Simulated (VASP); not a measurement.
Wanted: the native input for a VASP 6.6.1 run.

* Task: single point
* Functional: PBE
* Potentials or basis: VASP PAW PBE potentials, release 64 (N, In_d, Sb)
* Cutoff: 600 eV
* k mesh: 6 × 4 × 4
* Occupations: fermi-dirac, width 0.02 eV
* Spin: no spin polarisation
* Dipole correction: no
* Further INCAR settings: ALGO = Normal; EDIFF = 1e-06; NBANDS = 46

The structure of In2SbN lies in POSCAR:

```
In2SbN
1.0
    3.9129376003      0.0000000000      0.0000000000
    0.0000000000      8.6261422119      0.0000000000
    0.0000000000      0.0000000000      5.6888685473
N In Sb
2 4 2
Direct
    0.0000000000      0.4122539842     -0.0077217450
    0.5000000000      0.5877460158      0.4922782550
    0.5000000000      0.4212569347      0.1959512512
    0.0000000000      0.5787430653      0.6959512512
    0.5000000000      0.8202278550      0.3344155794
    0.0000000000      0.1797721450      0.8344155794
    0.0000000000      0.8605972524     -0.0226450856
    0.5000000000      0.1394027476      0.4773549144
```

The input as run:

INCAR

```
SYSTEM = In2SbN
  PREC = Accurate
  ENCUT = 600
  EDIFF = 1E-6
  ISMEAR = -1
  SIGMA = 0.02
  LREAL = .FALSE.
  LASPH = .TRUE.
  NELM = 120
  ALGO = Normal
  ISIF = 2
  LWAVE = .FALSE.
  LCHARG = .FALSE.
  GGA = PE
  NBANDS = 46
  GGA_COMPAT = .FALSE.
```

KPOINTS

```
Automatic mesh
0
G
  6 4 4
  0 0 0
```

Potentials or basis: VASP PAW PBE potentials, release 64 (N, In_d, Sb).

Run with:

```bash
$ cat potpaw_PBE.64/N/POTCAR potpaw_PBE.64/In_d/POTCAR potpaw_PBE.64/Sb/POTCAR > POTCAR
$ mpirun -np 1 vasp_std > vasp.out
```

It gave:

```
Pressure               : 0.0 GPa
Largest force          : 0.019 eV/Å
Band gap on the k mesh : zero (band 36 reaches 6.92 eV, above the bottom of band 37 at 6.35 eV)
```

Caveat: spin-orbit coupling is left out, which moves the levels of the heavy elements.

Wall time 13 min on 1 thread of Intel Xeon 8259CL, on a shared host, peak memory 0.53 GiB.
